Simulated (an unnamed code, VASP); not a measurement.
## MgZn3O4 in VASP and in the unnamed code

File INCAR:

```
SYSTEM = MgZn3O4
  PREC = Accurate
  ENCUT = 600
  EDIFF = 1E-6
  ISMEAR = 0
  SIGMA = 0.02
  LREAL = .FALSE.
  LASPH = .TRUE.
  NELM = 120
  ALGO = Normal
  ISIF = 2
  LWAVE = .FALSE.
  LCHARG = .FALSE.
  GGA = PE
  NBANDS = 41
  GGA_COMPAT = .FALSE.
```

The input KPOINTS:

```
regular mesh
0
G
  6 6 10
  0 0 0
```

POSCAR

```
MgZn3O4
1.0
    3.0460878681     -4.3099421062      0.0000000000
    3.0460878681      4.3099421062      0.0000000000
    0.0000000000      0.0000000000      3.0540273234
Mg Zn O
1 3 4
Direct
    0.5000000000      0.5000000000      0.5000000000
    0.0000000000      0.5000000000      0.0000000000
    0.0000000000      0.0000000000      0.5000000000
    0.5000000000      0.0000000000      0.0000000000
    0.7450283858      0.7450283858      0.0000000000
    0.7479953677      0.2520046323      0.5000000000
    0.2520046323      0.7479953677      0.5000000000
    0.2549716142      0.2549716142      0.0000000000
```

Input for the unnamed code:

```yaml
crystal:
  lattice:
    - [3.0460878681, -4.3099421062, 0.0]
    - [3.0460878681, 4.3099421062, 0.0]
    - [0.0, 0.0, 3.0540273234]
  atoms:
    - { symbol: Mg, position: [0.5, 0.5, 0.5] }
    - { symbol: Zn, position: [0.0, 0.5, 0.0] }
    - { symbol: Zn, position: [0.0, 0.0, 0.5] }
    - { symbol: Zn, position: [0.5, 0.0, 0.0] }
    - { symbol: O, position: [0.7450283858, 0.7450283858, 0.0] }
    - { symbol: O, position: [0.7479953677, 0.2520046323, 0.5] }
    - { symbol: O, position: [0.2520046323, 0.7479953677, 0.5] }
    - { symbol: O, position: [0.2549716142, 0.2549716142, 0.0] }
basis:
  ecutwfc: 420
kpoints:
  mp_grid: { grid: [6, 6, 10] }
hamiltonian:
  xc: pbe
scf:
  occupations: { method: gaussian, width: 0.02 }
output:
  forces: false
  stress: false
  eigenvalues: true
  eigenstates:
    kpoints:
      - [0.0, 0.0, 0.0]
      - [0.009695999, 0.009695999, 0.0]
      - [-0.009695999, -0.009695999, 0.0]
      - [-0.013718972, 0.013718972, 0.0]
      - [0.013718972, -0.013718972, 0.0]
      - [0.0, 0.0, 0.009721271]
      - [0.0, 0.0, -0.009721271]
      - [-0.002844671, 0.016556885, 0.0]
      - [0.002844671, -0.016556885, 0.0]
      - [0.006856107, 0.006856107, 0.006873977]
      - [-0.006856107, -0.006856107, -0.006873977]
      - [-0.009700778, 0.009700778, 0.006873977]
      - [0.009700778, -0.009700778, -0.006873977]
      - [-0.002322665, 0.01351864, 0.005612578]
      - [0.002322665, -0.01351864, -0.005612578]
      - [0.0, 0.0, 0.0]
      - [0.009695999, 0.009695999, 0.0]
      - [-0.009695999, -0.009695999, 0.0]
      - [-0.013718972, 0.013718972, 0.0]
      - [0.013718972, -0.013718972, 0.0]
      - [0.0, 0.0, 0.009721271]
      - [0.0, 0.0, -0.009721271]
      - [-0.002844671, 0.016556885, 0.0]
      - [0.002844671, -0.016556885, 0.0]
      - [0.006856107, 0.006856107, 0.006873977]
      - [-0.006856107, -0.006856107, -0.006873977]
      - [-0.009700778, 0.009700778, 0.006873977]
      - [0.009700778, -0.009700778, -0.006873977]
      - [-0.002322665, 0.01351864, 0.005612578]
      - [0.002322665, -0.01351864, -0.005612578]
    e_range: [-2.692043, 2.692043]
checkpoint:
  read: start.run
  write: ck
  compress: false
  write_wavefunctions: false
  write_every: 100000
```

Alike in both runs: task single point; functional PBE; k mesh 6 × 6 × 10; occupations gaussian, width 0.02 eV; no spin polarisation.

|  | VASP | unnamed code |
| --- | --- | --- |
| version | VASP 6.6.1 | unnamed code |
| potentials or method | VASP PAW PBE potentials, release 64 (Mg, Zn, O) | scalar-relativistic, plane waves, PAW |
| plane-wave cutoff (eV) | 600 | 420 |
| valence electrons in the cell | 62 | 70 |

VASP gave:

* gap on the k mesh at the Fermi level (eV): 1.16
* least direct gap on the mesh (eV): 1.16

Problem. Estimate the unnamed code's values.

Solution. gap on the k mesh at the Fermi level (eV): 1.19; least direct gap on the mesh (eV): 1.19.

VASP's potentials hold 62 valence electrons a cell and the unnamed code's 70, so a difference there can come from the potentials and not from the codes.

How long it took:

- unnamed code: 9.3 s of wall time on 1 thread of an Intel Xeon 6975P-C (Granite Rapids), started by `dft run input.yaml --threads 1 --pin off --max-ram 2560MiB --backend cpu --events-out ev --progress --plain --runs-dir out`.

Each time is that of a single run on a host shared with other jobs, which can slow it. A run may also have computed things that aren't shown. The unnamed code was a development build. These times show the scale of the cost.
